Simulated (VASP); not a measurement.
## Ge: single point with PBE

The system is Ge.

```
CELL_PARAMETERS angstrom
-1.97795 1.97795 1.07195
1.97795 -1.97795 1.07195
1.97795 1.97795 -1.07195
ATOMIC_POSITIONS crystal
Ge 0.62500 0.87500 0.75000
Ge 0.37500 0.12500 0.25000
```

| Property | Result |
| --- | --- |
| Program | VASP 6.6.1 |
| Task | single point |
| Functional | PBE |
| Potentials or basis | VASP PAW PBE potentials, release 64 (Ge_d) |
| Cutoff | 520 eV |
| k mesh | 20 × 20 × 20 |
| Occupations | fermi-dirac, width 0.1 eV |
| Spin | no spin polarisation |
| Dipole correction | no |
| Further INCAR settings | ALGO = Normal; EDIFF = 1e-06; NBANDS = 21 |

```json
{
 "Pressure": "392.9 GPa",
 "Band gap on the k mesh": "zero (bands 14 and 15 overlap by 11.95 eV)"
}
```

Stress tensor (GPa, compression positive):
```
393.18   0.00   0.00
  0.00 393.18   0.00
  0.00   0.00 392.43
```

Levels at points of the mesh, in eV from the Fermi level:
| k point | band 11 | band 12 | band 13 | band 14 | band 15 | band 16 | band 17 | band 18 |
| --- | --- | --- | --- | --- | --- | --- | --- | --- |
| (0.00, 0.00, 0.00) | -23.68 | -5.97 | -5.97 | -0.84 | 0.46 | 13.57 | 13.57 | 15.89 |
| (0.50, 0.00, 0.00) | -13.00 | -11.46 | -4.78 | -3.95 | -0.83 | 0.22 | 6.26 | 9.73 |
| (0.50, 0.50, 0.00) | -18.51 | -18.51 | -0.01 | -0.01 | 3.53 | 3.53 | 12.66 | 12.66 |
| (0.50, 0.50, 0.50) | -13.81 | -13.81 | -12.55 | -12.55 | 10.04 | 10.04 | 22.62 | 22.62 |

It took 4.6 min on 1 thread of Oxide Virtual Turin-like Processor (shared host), peak memory 0.25 GiB.

Caveat: the cell stands under pressure.
